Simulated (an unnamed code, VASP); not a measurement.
# TaW5: VASP beside the unnamed code

File INCAR:

```
PREC = Accurate ; ENCUT = 520
EDIFF = 1E-6 ; ISMEAR = 0
SIGMA = 0.2 ; LREAL = F
LASPH = T ; NELM = 100
ALGO = Fast ; ISIF = 2
LWAVE = F ; LCHARG = T
GGA = PE ; LELF = T
LVHAR = T ; NBANDS = 93
```

The input KPOINTS:

```
regular mesh
0
Gamma
  6 4 2
```

File POSCAR:

```
TaW5
1.0
    3.1984602000      0.0000000000      0.0000000000
    0.0000000000      6.3969204000      0.0000000000
    0.0000000000      0.0000000000      9.6333366000
Ta W
2 10
Direct
    0.5000000000      0.2500000000      0.5000000000
    0.5000000000      0.7500000000      0.5000000000
    0.0000000000      0.0000000000      0.0000000000
    0.0000000000      0.5000000000      0.0000000000
    0.5000000000      0.2500000000      0.1652670000
    0.5000000000      0.7500000000      0.1652670000
    0.0000000000      0.0000000000      0.3285640000
    0.0000000000      0.5000000000      0.3285640000
    0.0000000000      0.0000000000      0.6714360000
    0.0000000000      0.5000000000      0.6714360000
    0.5000000000      0.2500000000      0.8347330000
    0.5000000000      0.7500000000      0.8347330000
```

Input for the unnamed code:

```yaml
crystal:
  lattice:
    - [3.1984602, 0.0, 0.0]
    - [0.0, 6.3969204, 0.0]
    - [0.0, 0.0, 9.6333366]
  atoms:
    - { symbol: Ta, position: [0.5, 0.25, 0.5] }
    - { symbol: Ta, position: [0.5, 0.75, 0.5] }
    - { symbol: W, position: [0.0, 0.0, 0.0] }
    - { symbol: W, position: [0.0, 0.5, 0.0] }
    - { symbol: W, position: [0.5, 0.25, 0.165267] }
    - { symbol: W, position: [0.5, 0.75, 0.165267] }
    - { symbol: W, position: [0.0, 0.0, 0.328564] }
    - { symbol: W, position: [0.0, 0.5, 0.328564] }
    - { symbol: W, position: [0.0, 0.0, 0.671436] }
    - { symbol: W, position: [0.0, 0.5, 0.671436] }
    - { symbol: W, position: [0.5, 0.25, 0.834733] }
    - { symbol: W, position: [0.5, 0.75, 0.834733] }
basis:
  ecutwfc: 420
kpoints:
  mp_grid: { grid: [6, 4, 2] }
hamiltonian:
  xc: pbe
scf:
  occupations: { method: gaussian, width: 0.2 }
  lower_state_search: "off"
output:
  forces: true
  stress: true
  eigenvalues: true
```

Alike in both runs: task single point; functional PBE; k mesh 6 × 4 × 2; occupations gaussian, width 0.2 eV; no spin polarisation.

```csv
,VASP,unnamed code
version,VASP 6.6.1,unnamed code
potentials or method,"VASP PAW PBE potentials, release 64 (Ta_pv, W_sv)","scalar-relativistic, plane waves, PAW"
plane-wave cutoff (eV),520,420
valence electrons in the cell,162,166
```

|  | VASP | unnamed code | unnamed code less VASP |
| --- | --- | --- | --- |
| gap on the k mesh at the Fermi level (eV) | none | none | - |
| pressure (GPa) | 0.3 | -0.1 | -0.41 |
| traceless stress, the component that is largest in VASP (GPa) | -0.35 | -0.35 | +0.006 |
| rms of the force components (eV/Å) | 0.001 | 0.005 | +0.0038 |

Atom by atom the forces differ by 0.004 eV/Å (rms over components). A gap of «none» marks a metal or a gap that the smearing closes. The functional is the same, so the differences come from potentials, cutoffs and numerics. VASP's potentials hold 162 valence electrons a cell and the unnamed code's 166, so a difference there can come from the potentials and not from the codes.

Neither program's run includes spin-orbit coupling.

Run times:

|  | VASP | unnamed code |
| --- | --- | --- |
| wall time | not given | 5.1 s |
| run on | 1 core | 4 threads |
| processor | Intel Xeon Platinum 8488C (Sapphire Rapids) | Intel Xeon Platinum 8259CL (Skylake/Cascade Lake) |
| launch command | `mpirun -np 1 vasp_std > vasp.out` | `dft run input.yaml --threads 4 --pin off --max-ram 8192MiB --backend cpu --events-out ev --progress --plain --runs-dir out` |

Each run was timed once on a host shared with other jobs, which can slow it. A run may also have computed things that aren't shown. The unnamed code was a development build.
